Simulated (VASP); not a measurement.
Write the native input for VASP 6.6.1 that does the following.

* Task: relaxation of the atoms
* Functional: PBEsol
* Potentials or basis: VASP PAW PBE potentials, release 64 (B, P)
* Cutoff: 450 eV
* k mesh: 8 × 8 × 8
* Occupations: gaussian, width 0.01 eV
* Spin: no spin polarisation
* Dipole correction: no
* Further INCAR settings: ALGO = Normal; EDIFF = 1e-07; IBRION = 2; EDIFFG = -0.002; NSW = 50

The structure of BP lies in POSCAR:

```
BP
1.0
    0.0113003514      2.2657204658      2.2657204658
    2.2657204658      0.0113003514      2.2657204658
    2.2657204658      2.2657204658      0.0113003514
B P
1 1
Direct
    0.0000000000      0.0000000000      0.0000000000
    0.7500000000      0.7500000000      0.7500000000
```

This cell differs from its parent crystal: equal xy, yz and zx engineering shears of +0.5 %.

These files were run (other wordings do the same):

INCAR

```
  ALGO = Normal
  EDIFF = 1E-7
  EDIFFG = -0.002
  ENCUT = 450
  GGA = PS
  GGA_COMPAT = F
  IBRION = 2
  ISIF = 2
  ISMEAR = 0
  LASPH = T
  LCHARG = F
  LREAL = F
  LWAVE = F
  NELM = 120
  NELMIN = 4
  NSW = 50
  PREC = Accurate
  SIGMA = 0.01
```

KPOINTS

```
k-points
0
Gamma
  8 8 8
```

Potentials or basis: VASP PAW PBE potentials, release 64 (B, P).

Command:

```console
$ cat potpaw_PBE.64/B/POTCAR potpaw_PBE.64/P/POTCAR > POTCAR
$ mpirun -np 1 vasp_std > vasp.out
```

Results of the run:

```json
{
  "Energy gained by relaxing": "0.1 meV/atom",
  "Ionic steps": "3",
  "Pressure after relaxing": "0.2 GPa",
  "Band gap on the k mesh": "1.12 eV, indirect (least direct gap 3.26 eV)"
}
```

Caveat: the cell differs from its parent crystal (equal xy, yz and zx engineering shears of +0.5 %); the PAW data sets were made with another functional, which shifts forces and pressure a little.

Wall time 6.6 s on 1 thread of Intel(R) Xeon(R) 6975P-C (Granite Rapids) (shared host), peak memory 0.14 GiB.
